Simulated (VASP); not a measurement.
C: relaxation of cell and atoms with PBE

C:

```
C
1.0
     0.00000    1.78500    1.78500
     1.78500    0.00000    1.78500
     1.78500    1.78500    0.00000
C
2
Direct
  0.00000 0.00000 0.00000
  0.25000 0.25000 0.25000
```

```yaml
Program: VASP 6.6.1
Task: relaxation of cell and atoms
Functional: PBE
Potentials_or_basis: VASP PAW PBE potentials, release 64 (C)
Cutoff: 600 eV
k_mesh: 10 × 10 × 10
Occupations: gaussian, width 0.01 eV
Spin: no spin polarisation
Dipole_correction: no
Further_INCAR_settings: ALGO = Normal; EDIFF = 1e-07; IBRION = 2; EDIFFG = -0.002; NSW = 80; ISIF = 3
```

```
Relaxed volume                        : 5.69 Å³/atom
Relaxed cell                          : a = 2.525 Å, b = 2.525 Å, c = 2.525 Å, α = 60.00°, β = 60.00°, γ = 60.00°
Space group after relaxing (to 0.1 Å) : Fd-3m (No. 227)
Energy gained by relaxing             : 0.0 meV/atom
Ionic steps                           : 3
Pressure after relaxing               : 0.0 GPa
Band gap on the k mesh                : 4.16 eV (least direct gap 5.58 eV)
```

Final structure:
```
C
1.0
     0.00000    1.78577    1.78577
     1.78577    0.00000    1.78577
     1.78577    1.78577    0.00000
C
2
Direct
  0.00000 0.00000 0.00000
  0.25000 0.25000 0.25000
```

Levels at points of the mesh, in eV from the valence-band top:
```
           k point  band 2  band 3  band 4  band 5  band 6  band 7
(0.00, 0.00, 0.00)    0.00    0.00    0.00    5.58    5.58    5.58
(0.50, 0.00, 0.00)  -13.33   -2.79   -2.79    8.44    8.44    8.79
(0.50, 0.50, 0.00)  -12.74   -6.27   -6.27    4.75    4.75   16.74
```

It took 8.6 s on 1 thread of Intel(R) Xeon(R) Processor (Emerald Rapids), on a shared host, peak memory 0.11 GiB.

A k mesh can miss the band edges.
